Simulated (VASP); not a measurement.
Wanted: the native input for a VASP 6.6.1 run.

```yaml
Task: relaxation of cell and atoms
Functional: PBE
Potentials_or_basis: VASP PAW PBE potentials, release 64 (Ga_d, N)
Cutoff: 600 eV
k_mesh: 12 × 12 × 6
Occupations: gaussian, width 0.02 eV
Spin: no spin polarisation
Target_pressure: 30 GPa
Dipole_correction: no
Further_INCAR_settings: ALGO = Normal; EDIFF = 1e-07; IBRION = 2; EDIFFG = -0.008; NSW = 70; ISIF = 3
```

The structure of GaN lies in POSCAR:

```
GaN
1.0
    3.0779932789      0.0000000000      0.0000000000
   -1.5389966395      2.6656203722      0.0000000000
    0.0000000000      0.0000000000      5.0150132631
Ga N
2 2
Direct
    0.6666666667      0.3333333333      0.4992406595
    0.3333333333      0.6666666667      0.9992406595
    0.6666666667      0.3333333333      0.8757593405
    0.3333333333      0.6666666667      0.3757593405
```

The input as run:

INCAR

```
SYSTEM = GaN
PREC = Accurate
ENCUT = 600
EDIFF = 1E-7
ISMEAR = 0
SIGMA = 0.02
LREAL = .FALSE.
LASPH = .TRUE.
NELM = 100
ALGO = Normal
ISIF = 3
LWAVE = .FALSE.
LCHARG = .FALSE.
GGA = PE
IBRION = 2
NSW = 70
EDIFFG = -0.008
PSTRESS = 300.0
```

KPOINTS

```
Automatic mesh
0
G
  12 12 6
  0 0 0
```

Potentials or basis: VASP PAW PBE potentials, release 64 (Ga_d, N).

Run with:

```console
$ cat potpaw_PBE.64/Ga_d/POTCAR potpaw_PBE.64/N/POTCAR > POTCAR
$ mpirun -np 1 vasp_std > vasp.out
```

It gave:

```yaml
Relaxed_volume: 10.31 Å³/atom
Relaxed_cell: a = 3.080 Å, b = 3.080 Å, c = 5.018 Å, α = 90.00°, β = 90.00°, γ = 120.00°
Space_group_after_relaxing_to_0.1_Å: P6_3mc (No. 186)
Energy_change_on_relaxing_the_run_minimises_the_enthalpy: -3.8 meV/atom
Ionic_steps: 3
Pressure_after_relaxing: 30.0 GPa
Largest_force_after_relaxing: 0.007 eV/Å
Band_gap_on_the_k_mesh: 2.60 eV
```

Caveat: the cell is relaxed towards a set pressure, so the run minimises the enthalpy, not the energy.

Wall time 2.9 min on 1 thread of Oxide Virtual Turin-like Processor (shared host), peak memory 0.2 GiB.
